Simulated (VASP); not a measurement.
Runs of VASP 6.6.1 on RaB. The structure is that of space group P-6m2 (No. 187), or close to it. The cells are those of the table. 

```csv
cell,gap on the mesh (eV),pressure (GPa)
"a = 4.294, b = 4.294, c = 3.824 Å, angles 90.0, 90.0, 120.0°, 2 atoms",none,-1.2
"a = 4.443, b = 4.443, c = 3.957 Å, angles 90.0, 90.0, 120.0°, 2 atoms",none,-3.2
"a = 4.277, b = 4.277, c = 3.846 Å, angles 90.0, 90.0, 120.0°, 2 atoms",none,-1.1
"a = 4.598, b = 4.598, c = 4.214 Å, angles 90.0, 90.0, 120.0°, 2 atoms",none,(a)
"a = 4.488, b = 4.488, c = 3.974 Å, angles 90.0, 90.0, 120.0°, 2 atoms",none,-3.6
"a = 4.502, b = 4.502, c = 4.049 Å, angles 90.0, 90.0, 120.0°, 2 atoms",none,-3.8
"a = 4.551, b = 4.551, c = 4.171 Å, angles 90.0, 90.0, 120.0°, 2 atoms",none,(b)
"a = 4.233, b = 4.233, c = 3.770 Å, angles 90.0, 90.0, 120.0°, 2 atoms",none,0.0
"a = 4.236, b = 4.236, c = 3.764 Å, angles 90.0, 90.0, 120.0°, 2 atoms",none,0.0
"a = 4.426, b = 4.426, c = 3.980 Å, angles 90.0, 90.0, 120.0°, 2 atoms",none,-3.2
"a = 4.368, b = 4.368, c = 3.890 Å, angles 90.0, 90.0, 120.0°, 2 atoms",none,-2.3
"a = 4.351, b = 4.351, c = 3.913 Å, angles 90.0, 90.0, 120.0°, 2 atoms",none,-2.3
```

Alike in all rows: task single point; level PBEsol; potentials or basis VASP PAW PBE potentials, release 64 (Ra_sv, B); no spin polarisation; k mesh 6 × 6 × 4; cutoff (eV) 500; smearing gaussian 0.05 eV.

Q: Fill in the values left out.

A: (a) -4.5; (b) -4.3.

Caveats: all runs use coarse meshes; the PAW data sets were made with another functional, which shifts forces and pressure a little; spin-orbit coupling is left out, which moves the levels of the heavy elements; an odd number of electrons without spin polarisation forces a metal; a magnetic or distorted state may lie lower.

A k mesh can miss the band edges, and the runs leave out spin-orbit coupling on Ra.

A gap of «none» marks levels without a gap at the run's occupations.

Time and hardware: 12 timed runs behind this (PBEsol single point; inputs of 2 atoms) needed 14 to 21 s of wall time each (median 15 s), on one MPI rank of AMD EPYC 7R13 (Zen 3). Launch command: `mpirun -np 1 vasp_std > vasp.out`. The hosts were shared with other jobs.
